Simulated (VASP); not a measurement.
# AlP in VASP: single point with PBE+D3(BJ)

Aim: the single point of AlP with PBE+D3(BJ).

Program: VASP 6.6.1. These are calculated values, not measurements. Logs are shortened: lines on timing, memory, paths and dates and some standing lists are left out, and cuts for length are marked.

**1. The cell of the first run**

The cell holds a slab with vacuum, 4 atoms: a = 3.927 Å, b = 3.927 Å, c = 17.504 Å, α = 90.00°, β = 90.00°, γ = 120.00°.

**2. Single point, PBE+D3(BJ) (layers slid over each other, then relaxed in part)**

Contents of INCAR:

```
SYSTEM = AlP
PREC     = Accurate       ! precision mode
ENCUT    = 400            ! plane-wave cutoff, eV
EDIFF    = 1E-6           ! SCF threshold, eV
ISMEAR   = 0              ! smearing method
SIGMA    = 0.05           ! smearing width, eV
LREAL    = .FALSE.        ! projectors in reciprocal space
LASPH    = .TRUE.         ! aspherical terms in the spheres
NELM     = 120            ! most SCF steps
ALGO     = Normal         ! electronic algorithm
ISIF     = 2              ! what is computed and relaxed
LWAVE    = .FALSE.        ! write WAVECAR
LCHARG   = .FALSE.        ! write CHGCAR
LDIPOL   = .TRUE.       
IDIPOL   = 3            
DIPOL    = 0.5 0.5 0.374
GGA      = PE             ! functional
IVDW     = 12             ! dispersion correction
NBANDS   = 16             ! bands
GGA_COMPAT= .FALSE.      
NELMDL   = -8
```

Contents of KPOINTS:

```
Automatic mesh
0
G
  9 9 1
  0 0 0
```

Contents of POSCAR:

```
AlP
1.0
    3.9268567194      0.0000000000      0.0000000000
   -1.9634283597      3.4007576761      0.0000000000
    0.0000000000      0.0000000000     17.5035401917
Al P
2 2
Direct
    0.3333333333      0.6666666667      0.2570908485
    1.0000000000      1.0000000000      0.4908550803
    0.6666666667      0.3333333333      0.2480350878
    0.6666666667      1.3333333333      0.4999169156
```

Potentials or basis: VASP PAW PBE potentials, release 64 (Al, P).

Command:

```sh
$ cat potpaw_PBE.64/Al/POTCAR potpaw_PBE.64/P/POTCAR > POTCAR
$ mpirun -np 1 vasp_std > vasp.out
```

OUTCAR:

```text
SYSTEM = AlP
   PREC = Accurate
   ENCUT = 400
   EDIFF = 1E-6
   ISMEAR = 0
   LREAL = .FALSE.
   LASPH = .TRUE.
   NELM = 120
   ISIF = 2
   GGA = PE
   IVDW = 12
   NELMDL = -8
 IVDW          = 12

 ion  position               nearest neighbor table
   1  0.333  0.667  0.257-   3 2.27   3 2.27   3 2.27
   2  0.000  0.000  0.491-   4 2.27   4 2.27   4 2.27
   3  0.667  0.333  0.248-   1 2.27   1 2.27   1 2.27
   4  0.667  0.333  0.500-   2 2.27   2 2.27   2 2.27

  LATTYP: Found a hexagonal cell.
 ALAT       =     3.9268567194
 C/A-ratio  =     4.4573921185

  Lattice vectors:

 A1 = (   3.9268567194,   0.0000000000,   0.0000000000)
 A2 = (  -1.9634283597,   3.4007576761,   0.0000000000)
 A3 = (   0.0000000000,   0.0000000000,  17.5035401917)

Analysis of symmetry for initial positions (statically):
=====================================================================
 Subroutine PRICEL returns:
 Original cell was already a primitive cell.

 Routine SETGRP: Setting up the symmetry group for a
 hexagonal supercell.

 Subroutine GETGRP returns: Found 12 space group operations
 (whereof  6 operations were pure point group operations)
 out of a pool of 24 trial point group operations.

The static configuration has the point symmetry C_3v.
 The point group associated with its full space group is D_3d.

Analysis of symmetry for dynamics (positions and initial velocities):
=====================================================================
 Subroutine PRICEL returns:
 Original cell was already a primitive cell.

 Routine SETGRP: Setting up the symmetry group for a
 hexagonal supercell.

 Subroutine GETGRP returns: Found 12 space group operations
 (whereof  6 operations were pure point group operations)
 out of a pool of 24 trial point group operations.

The dynamic configuration has the point symmetry C_3v.
 The point group associated with its full space group is D_3d.

 Subroutine INISYM returns: Found 12 space group operations
 (whereof  6 operations are pure point group operations),
 and found     1 'primitive' translations

----------------------------------------------------------------------------------------

                                     Primitive cell

  volume of cell :     233.7473

[... 84 lines left out ...]
   NFREE  =      0    steps in history (QN), initial steepest desc. (CG)
   ISIF   =      2    stress and relaxation
   ISYM   =      2    0-nonsym 1-usesym 2-fastsym
   POTIM  = 0.5000    time-step for ionic-motion
   TEBEG  =    0.0;   TEEND  =   0.0 temperature during run
   PSTRESS=    0.0 pullay stress
   NELECT =      16.0000    total number of electrons
   NUPDOWN=      -1.0000    fix difference up-down
   EMIN   =  10.00;   EMAX   =-10.00  energy-range for DOS
   EFERMI =   0.00;   METHOD = LEGACY
   ISMEAR =     0;   SIGMA  =   0.05  broadening in eV -4-tet -1-fermi 0-gaus
   EFERMI_NEDOS =   21; number of points for ismear=-14 and -15
   IALGO  =     38    algorithm
   IMIX   =      4    mixing-type and parameters
     AMIX     =   0.40;   BMIX     =  1.00
     AMIX_MAG =   1.60;   BMIX_MAG =  1.00
  volume/ion in A,a.u.               =      58.44       394.35
  Fermi-wavevector in a.u.,A,eV,Ry     =   0.669678  1.265508  6.101784  0.448468
  Thomas-Fermi vector in A             =   1.744966
   LORBIT       =      0    0 simple, 1 ext, 2 COOP (PROOUT), +10 PAW based schemes
   GGA     = PE    functional components
   LHFCALC =     F    Hartree Fock is set to
   AEXX    =    0.0000 exact exchange contribution
   IVDW    =    12    specifies the selected vdW correction
   LEPSILON=     F    determine dielectric tensor
   LRPA    =     F    only Hartree local field effects (RPA)
 non-spin polarized calculation
 Gauss-broadening in eV      SIGMA  =   0.05
  energy-cutoff  :      400.00
  volume of cell :      233.75
 maximum number of plane-waves:      4285
 NGX is ok and might be reduce to    28
   NGX = 13   NGY = 13   NGZ = 57

 number of electron      15.9999998 magnetization

 dipolmoment           0.000000      0.000000     -0.000584 electrons x Angstroem

 Free energy of the ion-electron system (eV)
  ---------------------------------------------------
  ext. energy  EPLUGINS =         0.00000000
  ---------------------------------------------------
  free energy    TOTEN  =       -18.62440140 eV

  energy without entropy =      -18.62440140  energy(sigma->0) =      -18.62440140

 E-fermi :  -1.4768     XC(G=0):  -4.2144

 val. band max:       -1.6960095052   @ k =   0.3333   0.3333   0.0000
 cond. band min:       0.0613983256   @ k =   0.4444   0.1111   0.0000
 fundamental gap:      1.7574078308
 Fermi energy:        -1.4767659447

 k-point     1 :       0.0000    0.0000    0.0000
  band No.  band energies     occupation
      1     -12.6100      2.00000
      2     -12.5134      2.00000
      3      -4.3804      2.00000
      4      -3.4259      2.00000
      5      -2.8892      2.00000
      6      -2.8892      2.00000
[... 205 lines left out ...]
      3      -7.0144      2.00000
      4      -7.0108      2.00000
      5      -5.4505      2.00000
      6      -5.4468      2.00000
[... 8 lines left out ...]
     15       4.5422      0.00000
     16       4.5445      0.00000

------------------------ aborting loop because EDIFF is reached ----------------------------------------

 vacuum level on the upper side and lower side of the slab       (xc-potential included)        -0.141        -0.131

 Edisp (eV)   -0.65725

 E8    (eV) :    -0.2791

  FORCE on cell =-STRESS in cart. coord.  units (eV):
  Direction    XX          YY          ZZ          XY          YZ          ZX
  --------------------------------------------------------------------------------------
  -------------------------------------------------------------------------------------
  Total      -0.52874    -0.52874    -0.02064     0.00000    -0.00000     0.00000
  in kB      -3.62418    -3.62418    -0.14150     0.00000    -0.00000     0.00000
  external pressure =       -2.46 kB  Pullay stress =        0.00 kB

 VOLUME and BASIS-vectors are now :
 -----------------------------------------------------------------------------
  energy-cutoff  :      400.00
  volume of cell :      233.75
      direct lattice vectors                 reciprocal lattice vectors
     3.926856719  0.000000000  0.000000000     0.254656605  0.147026059  0.000000000
    -1.963428360  3.400757676  0.000000000     0.000000000  0.294052119  0.000000000
     0.000000000  0.000000000 17.503540192     0.000000000  0.000000000  0.057131300

 POSITION                                       TOTAL-FORCE (eV/Angst)
 -----------------------------------------------------------------------------------
     -0.00000      2.26717      4.50000        -0.000000      0.000000      0.000158
      0.00000      0.00000      8.59170         0.000000     -0.000000     -0.000158
      1.96343      1.13359      4.34149         0.000000     -0.000000     -0.000258
      1.96343      1.13359      8.75032        -0.000000      0.000000      0.000258
 -----------------------------------------------------------------------------------
    total drift:                                0.000000     -0.000000     -0.049784

  FREE ENERGIE OF THE ION-ELECTRON SYSTEM (eV)
  ---------------------------------------------------
  free  energy   TOTEN  =       -19.2816508485 eV

  energy  without entropy=      -19.2816508485  energy(sigma->0) =      -19.28165085

 vacuum level on the upper side and lower side of the slab         3.525         3.540
```

It took 61 s on 1 thread of Intel Xeon 8481C, shared host; peak memory 0.29 GiB.

Results:

| Quantity | Value |
| --- | --- |
| Free energy | -19.2817 eV |
| Band gap on the k mesh | 1.76 eV (least direct gap 1.99 eV) |
| Dispersion energy per atom | -0.164 eV |

Levels at points of the mesh, in eV from the valence-band top:
```
           k point  band 6  band 7  band 8  band 9  band 10  band 11
(0.00, 0.00, 0.00)   -1.19   -1.15   -1.15    1.88     2.43     4.24
```

Caveat: the cell differs from its parent crystal (layers slid over each other, then relaxed in part).
